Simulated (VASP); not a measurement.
# SnP5 (P4/mmm) in VASP: a series of runs

The runs below take SnP5 through single point, relaxation of cell and atoms, with PBE.

All numbers are computed with VASP 6.6.1; they aren't measurements. Logs are shortened: lines on timing, memory, paths and dates and some standing lists are left out, and cuts for length are marked.

## 1. The cell of the first run

It takes space group P4/mmm (No. 123, tetragonal). The conventional cell has a = 3.951 Å, b = 3.951 Å, c = 7.686 Å, α = 90.00°, β = 90.00°, γ = 90.00°. Sn (site symmetry 4/mmm) has 12 P at 2.79 to 3.67 Å within 3.7 Å. P (site symmetry 4mm) has 6 P at 2.39 to 2.91 Å within 3.2 Å. P (site symmetry 4/mmm) has 2 P at 2.39 Å and 4 Sn at 2.79 Å within 3.2 Å. Within 3.2 Å of P (site symmetry mmm) lie 8 P at 2.45 to 2.79 Å.

The cell was generated, and may not be a known phase.

## 2. Single point, PBE

INCAR

```
SYSTEM = SnP5
  PREC = Accurate
  ENCUT = 500
  EDIFF = 1E-6
  ISMEAR = 0
  SIGMA = 0.1
  LREAL = .False.
  LASPH = .True.
  NELM = 120
  ALGO = Normal
  ISIF = 2
  LWAVE = .False.
  LCHARG = .True.
  GGA = PE
  LELF = .True.
  LVHAR = .True.
  NBANDS = 28
  GGA_COMPAT = .False.
```

KPOINTS

```
regular mesh
0
Gamma
  10 10 6
  0 0 0
```

POSCAR

```
SnP5
1.0
    3.9507114604      0.0000000000      0.0000000000
    0.0000000000      3.9507114604      0.0000000000
    0.0000000000      0.0000000000      7.6858178306
Sn P
1 5
Direct
    0.0000000000      0.0000000000      0.5000000000
    0.5000000000      0.5000000000      0.8103761621
    0.5000000000      0.5000000000      0.1896238379
    0.5000000000      0.5000000000      0.5000000000
    0.0000000000      0.5000000000      0.0000000000
    0.5000000000      0.0000000000      0.0000000000
```

Potentials or basis: VASP PAW PBE potentials, release 64 (Sn_d, P).

Launch:

```sh
$ cat potpaw_PBE.64/Sn_d/POTCAR potpaw_PBE.64/P/POTCAR > POTCAR
$ mpirun -np 1 vasp_std > vasp.out
```

OUTCAR:

```text
SYSTEM = SnP5
   PREC = Accurate
   ENCUT = 500
   EDIFF = 1E-6
   ISMEAR = 0
   LREAL = .False.
   LASPH = .True.
   NELM = 120
   ISIF = 2
   GGA = PE

 ion  position               nearest neighbor table
   1  0.000  0.000  0.500-   4 2.79   4 2.79   4 2.79   4 2.79
   2  0.500  0.500  0.810-   4 2.39   5 2.45   6 2.45   6 2.45   5 2.45   3 2.91
   3  0.500  0.500  0.190-   4 2.39   5 2.45   6 2.45   6 2.45   5 2.45   2 2.91
   4  0.500  0.500  0.500-   2 2.39   3 2.39   1 2.79   1 2.79   1 2.79   1 2.79
   5  0.000  0.500  0.000-   2 2.45   3 2.45   2 2.45   3 2.45   6 2.79   6 2.79   6 2.79   6 2.79

   6  0.500  0.000  0.000-   2 2.45   3 2.45   2 2.45   3 2.45   5 2.79   5 2.79   5 2.79   5 2.79

  LATTYP: Found a simple tetragonal cell.
 ALAT       =     3.9507114604
 C/A-ratio  =     1.9454262625

  Lattice vectors:

 A1 = (   3.9507114604,   0.0000000000,   0.0000000000)
 A2 = (   0.0000000000,   3.9507114604,   0.0000000000)
 A3 = (   0.0000000000,   0.0000000000,   7.6858178306)

Analysis of symmetry for initial positions (statically):
=====================================================================
 Subroutine PRICEL returns:
 Original cell was already a primitive cell.

 Routine SETGRP: Setting up the symmetry group for a
 simple tetragonal supercell.

 Subroutine GETGRP returns: Found 16 space group operations
 (whereof 16 operations were pure point group operations)
 out of a pool of 16 trial point group operations.

The static configuration has the point symmetry D_4h.

Analysis of symmetry for dynamics (positions and initial velocities):
=====================================================================
 Subroutine PRICEL returns:
 Original cell was already a primitive cell.

 Routine SETGRP: Setting up the symmetry group for a
 simple tetragonal supercell.

 Subroutine GETGRP returns: Found 16 space group operations
 (whereof 16 operations were pure point group operations)
 out of a pool of 16 trial point group operations.

The dynamic configuration has the point symmetry D_4h.

 Subroutine INISYM returns: Found 16 space group operations
 (whereof 16 operations are pure point group operations),
 and found     1 'primitive' translations

----------------------------------------------------------------------------------------

                                     Primitive cell

  volume of cell :     119.9612

  direct lattice vectors                    reciprocal lattice vectors
     3.950711460  0.000000000  0.000000000     0.253118966  0.000000000  0.000000000
     0.000000000  3.950711460  0.000000000     0.000000000  0.253118966  0.000000000
     0.000000000  0.000000000  7.685817831     0.000000000  0.000000000  0.130109771

  length of vectors
     3.950711460  3.950711460  7.685817831     0.253118966  0.253118966  0.130109771

  position of ions in fractional coordinates (direct lattice)
     0.000000000  0.000000000  0.500000000
     0.500000000  0.500000000  0.810376162
     0.500000000  0.500000000  0.189623838
     0.500000000  0.500000000  0.500000000
     0.000000000  0.500000000  0.000000000
     0.500000000  0.000000000  0.000000000

  ion indices of the primitive-cell ions
   primitive index   ion index
                 1           1
                 2           2
                 3           3
                 4           4
                 5           5
                 6           6

----------------------------------------------------------------------------------------

 KPOINTS: regular mesh

Automatic generation of k-mesh.
 Grid dimensions read from file:
 generate k-points for:   10   10    6

 Generating k-lattice:

  Cartesian coordinates                     Fractional coordinates (reciprocal lattice)
     0.025311897  0.000000000  0.000000000     0.100000000  0.000000000  0.000000000
     0.000000000  0.025311897  0.000000000     0.000000000  0.100000000  0.000000000
     0.000000000  0.000000000  0.021684962     0.000000000  0.000000000  0.166666667

  Length of vectors
     0.025311897  0.025311897  0.021684962

  Shift w.r.t. Gamma in fractional coordinates (k-lattice)
     0.000000000  0.000000000  0.000000000

 Subroutine IBZKPT returns following result:
 ===========================================

 Found     84 irreducible k-points:

 Following reciprocal coordinates:
            Coordinates               Weight
  0.000000  0.000000  0.000000      1.000000
  0.100000  0.000000  0.000000      4.000000
  0.200000  0.000000  0.000000      4.000000
  0.300000  0.000000  0.000000      4.000000
  0.400000  0.000000  0.000000      4.000000
  0.500000  0.000000  0.000000      2.000000
[... 16 lines left out ...]
  0.100000  0.000000  0.166667      8.000000
  0.200000  0.000000  0.166667      8.000000
 [... further k-points ...]
   k-points           NKPTS =     84   k-points in BZ     NKDIM =     84   number of bands    NBANDS=     28
   number of dos      NEDOS =    301   number of ions     NIONS =      6
   total plane-waves  NPLWV =  50400
   dimension x,y,z NGX =    30 NGY =   30 NGZ =   56
   dimension x,y,z NGXF=    60 NGYF=   60 NGZF=  112
   ions per type =               1   5
   NGX,Y,Z   is equivalent  to a cutoff of  12.62, 12.62, 12.11 a.u.
   NGXF,Y,Z  is equivalent  to a cutoff of  25.25, 25.25, 24.23 a.u.
 SYSTEM =  SnP5
   PREC   = accura    normal or accurate (medium, high low for compatibility)
   ISTART =      0    job   : 0-new  1-cont  2-samecut
   ICHARG =      2    charge: 1-file 2-atom 10-const
   ISPIN  =      1    spin polarized calculation?
   LNONCOLLINEAR =      F non collinear calculations
   LSORBIT =      F    spin-orbit coupling
   LASPH  =      T    aspherical Exc in radial PAW
   ENCUT  =  500.0 eV  36.75 Ry    6.06 a.u.   7.20  7.20 14.01*2*pi/ulx,y,z
   NELM   =    120;   NELMIN=  2; NELMDL= -5     # of ELM steps
   EDIFF  = 0.1E-05   stopping-criterion for ELM
   LREAL  =      F    real-space projection
   EDIFFG = 0.1E-04   stopping-criterion for IOM
   NSW    =      0    number of steps for IOM
   IBRION =     -1    ionic relax: 0-MD 1-quasi-New 2-CG
   NFREE  =      0    steps in history (QN), initial steepest desc. (CG)
   ISIF   =      2    stress and relaxation
   ISYM   =      2    0-nonsym 1-usesym 2-fastsym
   POTIM  = 0.5000    time-step for ionic-motion
   TEBEG  =    0.0;   TEEND  =   0.0 temperature during run
   PSTRESS=    0.0 pullay stress
   NELECT =      39.0000    total number of electrons
   NUPDOWN=      -1.0000    fix difference up-down
   EMIN   =  10.00;   EMAX   =-10.00  energy-range for DOS
   EFERMI =   0.00;   METHOD = LEGACY
   ISMEAR =     0;   SIGMA  =   0.10  broadening in eV -4-tet -1-fermi 0-gaus
   EFERMI_NEDOS =   21; number of points for ismear=-14 and -15
   IALGO  =     38    algorithm
   IMIX   =      4    mixing-type and parameters
     AMIX     =   0.40;   BMIX     =  1.00
     AMIX_MAG =   1.60;   BMIX_MAG =  1.00
  volume/ion in A,a.u.               =      19.99       134.92
  Fermi-wavevector in a.u.,A,eV,Ry     =   1.125683  2.127233 17.240790  1.267162
  Thomas-Fermi vector in A             =   2.262361
   LORBIT       =      0    0 simple, 1 ext, 2 COOP (PROOUT), +10 PAW based schemes
   GGA     = PE    functional components
   LHFCALC =     F    Hartree Fock is set to
   AEXX    =    0.0000 exact exchange contribution
   IVDW    =     0    specifies the selected vdW correction
   LEPSILON=     F    determine dielectric tensor
   LRPA    =     F    only Hartree local field effects (RPA)
 non-spin polarized calculation
 Gauss-broadening in eV      SIGMA  =   0.10
  energy-cutoff  :      500.00
  volume of cell :      119.96
 maximum number of plane-waves:      3088
 NGX is ok and might be reduce to    30

 number of electron      38.9999996 magnetization

 Free energy of the ion-electron system (eV)
  ---------------------------------------------------
  ext. energy  EPLUGINS =         0.00000000
  ---------------------------------------------------
  free energy    TOTEN  =       -27.82307503 eV

  energy without entropy =      -27.81023872  energy(sigma->0) =      -27.81665688

 E-fermi :   6.9968     XC(G=0): -10.0618

 val. band max:        6.9966876062   @ k =   0.1000   0.1000   0.5000
 cond. band min:       6.9989776441   @ k =   0.4000   0.3000   0.1667
 fundamental gap:      0.0022900379
 Fermi energy:         6.9968255533

 k-point     1 :       0.0000    0.0000    0.0000
  band No.  band energies     occupation
      1     -14.5959      2.00000
      2     -14.5432      2.00000
      3     -14.5432      2.00000
      4     -14.5162      2.00000
      5     -14.5062      2.00000
      6      -8.5399      2.00000
[... 20 lines left out ...]
     27      11.3290      0.00000
     28      12.3023      0.00000

 k-point     2 :       0.1000    0.0000    0.0000
  band No.  band energies     occupation
      1     -14.5943      2.00000
      2     -14.5442      2.00000
      3     -14.5431      2.00000
      4     -14.5138      2.00000
      5     -14.5078      2.00000
      6      -8.4655      2.00000
[... 20 lines left out ...]
     27      11.1810      0.00000
     28      12.5848      0.00000

 k-point     3 :       0.2000    0.0000    0.0000
  band No.  band energies     occupation
      1     -14.5905      2.00000
      2     -14.5468      2.00000
      3     -14.5428      2.00000
      4     -14.5120      2.00000
      5     -14.5073      2.00000
      6      -8.2487      2.00000
[... 20 lines left out ...]
     27      11.0489      0.00000
     28      11.3713      0.00000

 k-point     4 :       0.3000    0.0000    0.0000
  band No.  band energies     occupation
      1     -14.5863      2.00000
      2     -14.5501      2.00000
      3     -14.5424      2.00000
      4     -14.5172      2.00000
      5     -14.4988      2.00000
      6      -7.9167      2.00000
[... 578 lines left out ...]
     27      10.9190      0.00000
     28      11.7490      0.00000

 k-point    23 :       0.1000    0.0000    0.1667
  band No.  band energies     occupation
      1     -14.5943      2.00000
      2     -14.5442      2.00000
      3     -14.5431      2.00000
      4     -14.5138      2.00000
      5     -14.5078      2.00000
      6      -8.4509      2.00000
[... 20 lines left out ...]
     27      10.9256      0.00000
     28      11.7364      0.00000

 k-point    24 :       0.2000    0.0000    0.1667
  band No.  band energies     occupation
      1     -14.5905      2.00000
      2     -14.5469      2.00000
      3     -14.5428      2.00000
      4     -14.5120      2.00000
      5     -14.5073      2.00000
      6      -8.2335      2.00000
[... 20 lines left out ...]
     27      11.0113      0.00000
     28      11.2731      0.00000

 [... further k-points ...]

------------------------ aborting loop because EDIFF is reached ----------------------------------------

  FORCE on cell =-STRESS in cart. coord.  units (eV):
  Direction    XX          YY          ZZ          XY          YZ          ZX
  --------------------------------------------------------------------------------------
  -------------------------------------------------------------------------------------
  Total       -0.0946485     -0.0946485     -0.0969107      0.0000000      0.0000000     -0.0000000
  in kB       -1.2641057     -1.2641057     -1.2943199      0.0000000      0.0000000     -0.0000000
  external PRESSURE =      -1.2741771 kB  Pullay stress =       0.0000000 kB

 VOLUME and BASIS-vectors are now :
 -----------------------------------------------------------------------------
  energy-cutoff  :      500.00
  volume of cell :      119.96
      direct lattice vectors                 reciprocal lattice vectors
     3.950711460  0.000000000  0.000000000     0.253118966  0.000000000  0.000000000
     0.000000000  3.950711460  0.000000000     0.000000000  0.253118966  0.000000000
     0.000000000  0.000000000  7.685817831     0.000000000  0.000000000  0.130109771

 POSITION                                       TOTAL-FORCE (eV/Angst)
 -----------------------------------------------------------------------------------
      0.00000      0.00000      3.84291         0.000000      0.000000      0.000000
      1.97536      1.97536      6.22840         0.000000     -0.000000      0.015392
      1.97536      1.97536      1.45741        -0.000000     -0.000000     -0.015392
      1.97536      1.97536      3.84291         0.000000      0.000000      0.000000
      0.00000      1.97536      0.00000         0.000000      0.000000      0.000000
      1.97536      0.00000      0.00000         0.000000      0.000000      0.000000
 -----------------------------------------------------------------------------------
    total drift:                                0.000000      0.000000      0.000000

  FREE ENERGIE OF THE ION-ELECTRON SYSTEM (eV)
  ---------------------------------------------------
  free  energy   TOTEN  =       -27.8230750330 eV

  energy  without entropy=      -27.8102387213  energy(sigma->0) =      -27.81665688
```

It took 1.8 min on 1 thread of Intel Xeon 6975P-C (Granite Rapids), shared host; peak memory 0.35 GiB.

What came out:

* Free energy: -27.8231 eV
* Pressure: -0.1 GPa
* Largest force: 0.015 eV/Å
* Band gap on the k mesh: zero (an odd number of electrons rules out a gap without spin polarisation)

Forces in eV/Å, atoms in the order of the input:
```
Sn   0.000  0.000  0.000
P    0.000  0.000  0.015
P    0.000  0.000 -0.015
P    0.000  0.000  0.000
P    0.000  0.000  0.000
P    0.000  0.000  0.000
```

Caveat: spin-orbit coupling is left out, which moves the levels of the heavy elements; an odd number of electrons without spin polarisation forces a metal; a magnetic or distorted state may lie lower.

## 3. Relaxation of cell and atoms, PBE

This run uses another cell than the first one, of 20.48 Å³/atom.

INCAR

```
  PREC = Accurate
  ENCUT = 500
  EDIFF = 1E-7
  ISMEAR = 0
  SIGMA = 0.1
  LREAL = F
  LASPH = T
  NELM = 120
  ALGO = Normal
  ISIF = 3
  LWAVE = F
  LCHARG = F
  GGA = PE
  IBRION = 2
  NSW = 100
  EDIFFG = -0.01
  GGA_COMPAT = F
  NELMIN = 4
```

KPOINTS

```
regular mesh
0
Gamma
  10 10 6
```

POSCAR

```
SnP5
1.0
    4.0835573322      0.0000000000      0.0000000000
    0.0000000000      4.0835573322      0.0000000000
    0.0000000000      0.0000000000      7.3689304762
Sn P
1 5
Direct
    0.0000000000      0.0000000000      0.5000000000
    0.5000000000      0.5000000000      0.8304512113
    0.5000000000      0.5000000000      0.1695487887
    0.5000000000      0.5000000000      0.5000000000
    0.0000000000      0.5000000000      0.0000000000
    0.5000000000      0.0000000000      0.0000000000
```

Potentials or basis: VASP PAW PBE potentials, release 64 (Sn_d, P).

Launch:

```sh
$ cat potpaw_PBE.64/Sn_d/POTCAR potpaw_PBE.64/P/POTCAR > POTCAR
$ mpirun -np 1 vasp_std > vasp.out
```

It took 12 min on 1 thread of Intel Xeon 6975P-C (Granite Rapids), shared host; peak memory 0.38 GiB.

Results (log left out):

```
Free energy                           : -27.8239 eV
Relaxed volume                        : 19.96 Å³/atom
Relaxed cell                          : a = 3.948 Å, b = 3.948 Å, c = 7.684 Å, α = 90.00°, β = 90.00°, γ = 90.00°
Space group after relaxing (to 0.1 Å) : P4/mmm (No. 123)
Energy gained by relaxing             : 27.5 meV/atom
Ionic steps                           : 12
Pressure after relaxing               : 0.0 GPa
Band gap on the k mesh                : zero (an odd number of electrons rules out a gap without spin polarisation)
```

The path:
```tsv
step	energy change (eV)	largest force (eV/Å)	pressure (GPa)	volume (Å³)
1	0.0000	0.7354	0.05	122.88
2	-0.0468	0.4726	-0.44	123.00
3	-0.0985	0.0744	-1.15	123.26
4	-0.1346	0.1514	-0.52	121.51
5	-0.1538	0.2061	0.11	119.62
6	-0.1557	0.2197	0.38	118.82
7	-0.1632	0.1101	0.01	119.47
8	-0.1640	0.0625	-0.14	119.78
9	-0.1645	0.0293	0.03	119.51
10	-0.1645	0.0189	0.08	119.42
11	-0.1647	0.0121	0.05	119.53
12	-0.1648	0.0014	-0.02	119.77
```

Final structure:
```yaml
crystal:
  lattice:
    - [3.94804, 0.00000, 0.00000]
    - [0.00000, 3.94804, 0.00000]
    - [0.00000, 0.00000, 7.68397]
  atoms:
    - { symbol: Sn, position: [0.00000, 0.00000, 0.50000] }
    - { symbol: P, position: [0.50000, 0.50000, 0.81053] }
    - { symbol: P, position: [0.50000, 0.50000, 0.18947] }
    - { symbol: P, position: [0.50000, 0.50000, 0.50000] }
    - { symbol: P, position: [0.00000, 0.50000, 0.00000] }
    - { symbol: P, position: [0.50000, 0.00000, 0.00000] }
```

Levels at points of the mesh, in eV from the Fermi level:
| k point | band 16 | band 17 | band 18 | band 19 | band 20 | band 21 | band 22 | band 23 |
| --- | --- | --- | --- | --- | --- | --- | --- | --- |
| (0.00, 0.00, 0.00) | -2.81 | -2.17 | -1.71 | -1.71 | -0.89 | 0.06 | 1.46 | 1.46 |
| (0.50, 0.00, 0.00) | -1.79 | -1.36 | -1.35 | -0.91 | 0.17 | 0.49 | 0.76 | 1.05 |
| (0.50, 0.50, 0.00) | -5.17 | -3.61 | -3.33 | 0.10 | 1.15 | 1.15 | 2.85 | 2.90 |
| (0.00, 0.00, 0.50) | -3.27 | -0.92 | -0.76 | -0.76 | -0.61 | 1.15 | 1.18 | 1.18 |
| (0.50, 0.00, 0.50) | -1.90 | -1.78 | -1.17 | -0.86 | 0.01 | 1.31 | 1.36 | 1.54 |
| (0.50, 0.50, 0.50) | -4.06 | -4.06 | -0.37 | -0.37 | 0.87 | 0.95 | 1.80 | 2.85 |

Caveat: spin-orbit coupling is left out, which moves the levels of the heavy elements; an odd number of electrons without spin polarisation forces a metal; a magnetic or distorted state may lie lower.
